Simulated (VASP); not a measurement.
Ba:

```
CELL_PARAMETERS angstrom
4.45449 0.00000 0.00000
-2.22724 3.85770 0.00000
0.00000 0.00000 7.27418
ATOMIC_POSITIONS crystal
Ba 0.33333 0.66667 0.25000
Ba 0.66667 0.33333 0.75000
```

This isn't the form of Ba at room conditions, which is bcc.

| Item | Value |
| --- | --- |
| Program | VASP 6.6.1 |
| Task | relaxation of cell and atoms |
| Functional | revPBE |
| Potentials or basis | VASP PAW PBE potentials, release 64 (Ba_sv) |
| Cutoff | 600 eV |
| k mesh | 8 × 8 × 5 |
| Occupations | fermi-dirac, width 0.1 eV |
| Spin | no spin polarisation |

At the start: pressure 0.7 GPa; volume 62.50 Å³/atom.

Question: How do energy, volume and symmetry change on relaxing?

Answer: Over 4 steps the energy falls by 12.6 meV/atom and the volume is 68.23 Å³/atom (+9.2 %); space group P6_3/mmc (No. 194, to 0.1 Å) before and after.

The path:
| step | energy change (eV) | largest force (eV/Å) | pressure (GPa) | volume (Å³) |
| --- | --- | --- | --- | --- |
| 1 | 0.0000 | 0.0000 | 0.74 | 125.00 |
| 2 | -0.0181 | 0.0000 | 0.37 | 130.27 |
| 3 | -0.0250 | 0.0000 | -0.04 | 137.26 |
| 4 | -0.0251 | 0.0000 | 0.00 | 136.47 |

Final structure:
```cif
data_structure
_symmetry_space_group_name_H-M 'P 1'
_symmetry_Int_Tables_number 1
_cell_length_a 4.5818
_cell_length_b 4.5818
_cell_length_c 7.5064
_cell_angle_alpha 90.000
_cell_angle_beta 90.000
_cell_angle_gamma 120.000
_cell_volume 136.47
loop_
_atom_site_label
_atom_site_type_symbol
_atom_site_fract_x
_atom_site_fract_y
_atom_site_fract_z
_atom_site_occupancy
Ba1 Ba 0.33333 0.66667 0.25000 1
Ba2 Ba 0.66667 0.33333 0.75000 1
```

Caveat: the PAW data sets were made with another functional, which shifts forces and pressure a little.

Timing: a run of the revPBE cell relaxation behind this (2 atoms in its input) needed 2.8 min of wall time on one MPI rank of Intel Xeon Platinum 8488C (Sapphire Rapids). Command: `mpirun -np 1 vasp_std > vasp.out`. The host was shared with other jobs.
